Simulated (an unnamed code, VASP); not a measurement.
**Al2As3: VASP beside the unnamed code**

```
Al As
1.0
     3.73049    0.00000    0.00000
    -1.86524    3.23070    0.00000
     0.00000    0.00000    8.04954
Al As
2 3
Direct
  0.33333 0.66667 0.18917
  0.66667 0.33333 0.81083
  0.00000 0.00000 0.00000
  0.33333 0.66667 0.61479
  0.66667 0.33333 0.38521
```

Alike in both runs: functional PBE; k mesh 6 × 6 × 4; occupations gaussian, width 0.1 eV; no spin polarisation.

The unnamed code relaxed the structure, and its values are those at the end. VASP's run is a single point on that final structure, the one shown.

|  | VASP | unnamed code |
| --- | --- | --- |
| version | VASP 6.6.1 | unnamed code |
| potentials or method | VASP PAW PBE potentials, release 64 (Al, As) | scalar-relativistic, plane waves, PAW |
| plane-wave cutoff (eV) | 520 | 420 |
| valence electrons in the cell | 21 | 51 |

|  | VASP | unnamed code | unnamed code less VASP |
| --- | --- | --- | --- |
| gap on the k mesh at the Fermi level (eV) | none | none | - |
| pressure (GPa) | 0.2 | 0.0 | -0.15 |
| rms of the force components (eV/Å) | 0.012 | 0.010 | -0.0019 |

A gap of «none» marks a metal or a gap that the smearing closes. VASP's potentials hold 21 valence electrons a cell and the unnamed code's 51, so a difference there can come from the potentials and not from the codes.

Time and hardware:

|  | VASP | unnamed code |
| --- | --- | --- |
| wall time | not given | 43 s |
| run on | 1 core | 1 thread |
| processor | Intel Xeon Platinum 8259CL (Skylake/Cascade Lake) | Intel Xeon 6975P-C (Granite Rapids) |
| launch command | `mpirun -np 1 vasp_std > vasp.out` | `dft run input.yaml --threads 1 --pin off --max-ram 2560MiB --backend cpu --events-out ev --progress --plain --runs-dir out` |

Each run was timed once on a host shared with other jobs, which can slow it. The unnamed code's time covers its whole relaxation, of 14 steps. The unnamed code was a development build. These times show the scale of the cost.
